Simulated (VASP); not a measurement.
A run of VASP 6.6.1 is set up as follows.

Contents of INCAR:

```
SYSTEM = RaSi2
PREC = Accurate
ENCUT = 500
EDIFF = 1E-7
ISMEAR = 0
SIGMA = 0.05
LREAL = .FALSE.
LASPH = .TRUE.
NELM = 120
ALGO = Normal
ISIF = 4
LWAVE = .FALSE.
LCHARG = .FALSE.
GGA = PE
IBRION = 2
NSW = 60
EDIFFG = -0.01
GGA_COMPAT = .FALSE.
NELMIN = 4
```

File KPOINTS:

```
Automatic mesh
0
G
  4 4 4
  0 0 0
```

File POSCAR:

```
RaSi2
1.0
    4.2344907888      0.0000000000      0.0000000000
   -2.1172453944      3.6671765951      0.0000000000
    0.0000000000      0.0000000000      5.2053166331
Ra Si
1 2
Direct
    0.0000000000      0.0000000000      0.0000000000
    0.3333333333      0.6666666667      0.5000000000
    0.6666666667      0.3333333333      0.5000000000
```

Potentials or basis: VASP PAW PBE potentials, release 64 (Ra_sv, Si).

The run is started by

```console
$ cat potpaw_PBE.64/Ra_sv/POTCAR potpaw_PBE.64/Si/POTCAR > POTCAR
$ mpirun -np 1 vasp_std > vasp.out
```

Task: Estimate the band gap on the k mesh.

Result: Zero (bands 9 and 10 overlap by 0.77 eV).

The path:
```tsv
step	energy change (eV)	largest force (eV/Å)	pressure (GPa)	volume (Å³)
1	0.0000	0.0000	0.01	80.83
2	-0.0002	0.0000	0.01	80.83
3	-0.0002	0.0000	0.01	80.83
```

Caveat: the k points lie up to 0.43 Å⁻¹ apart in the final cell, too coarse for converged energies and pressures of a metal; spin-orbit coupling is left out, which moves the levels of the heavy elements.

Timing: the PBE cell relaxation behind this (3 atoms in its input) took 53 s of wall time on one MPI rank of Intel Xeon 8259CL. The host was shared, so the time is rough.
